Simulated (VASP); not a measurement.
BMoRh3:

```xyz
5
Lattice="4.0400 0.0000 0.0000 0.0000 4.0400 0.0000 0.0000 0.0000 4.0400" Properties=species:S:1:pos:R:3 pbc="T T T"
Mo    0.0000    0.0000    0.0000
B     2.0200    2.0200    2.0200
Rh    2.0200    2.0200    0.0000
Rh    0.0000    2.0200    2.0200
Rh    2.0200    0.0000    2.0200
```

```yaml
Program: VASP 6.6.1
Task: relaxation of cell and atoms
Functional: PBE
Potentials_or_basis: VASP PAW PBE potentials, release 64 (Mo_sv, B, Rh_pv)
Cutoff: 500 eV
k_mesh: 5 × 5 × 5
Occupations: fermi-dirac, width 0.1 eV
Spin: no spin polarisation
```

At the start: pressure 6.4 GPa; volume 13.19 Å³/atom.

Problem. How do energy, volume and symmetry change on relaxing?

Solution. Over 3 steps the energy falls by 6.6 meV/atom and the volume is 13.53 Å³/atom (+2.6 %); space group Pm-3m (No. 221, to 0.1 Å) before and after.

The path:
```tsv
step	energy change (eV)	largest force (eV/Å)	pressure (GPa)	volume (Å³)
1	0.0000	0.0000	6.40	65.94
2	0.0852	0.0000	-10.47	71.09
3	-0.0332	0.0000	-0.09	67.67
```

Final structure:
```
Mo B Rh
1.0
     4.07502    0.00000    0.00000
     0.00000    4.07502    0.00000
     0.00000    0.00000    4.07502
Mo B Rh
1 1 3
Direct
  0.00000 0.00000 0.00000
  0.50000 0.50000 0.50000
  0.50000 0.50000 0.00000
  0.00000 0.50000 0.50000
  0.50000 0.00000 0.50000
```

Time and hardware: the PBE cell relaxation behind this (5 atoms in its input) took 92 s of wall time on one MPI rank of Intel Xeon (Emerald Rapids). Command: `mpirun -np 1 vasp_std > vasp.out`. The host was shared with other jobs, which can slow a run.
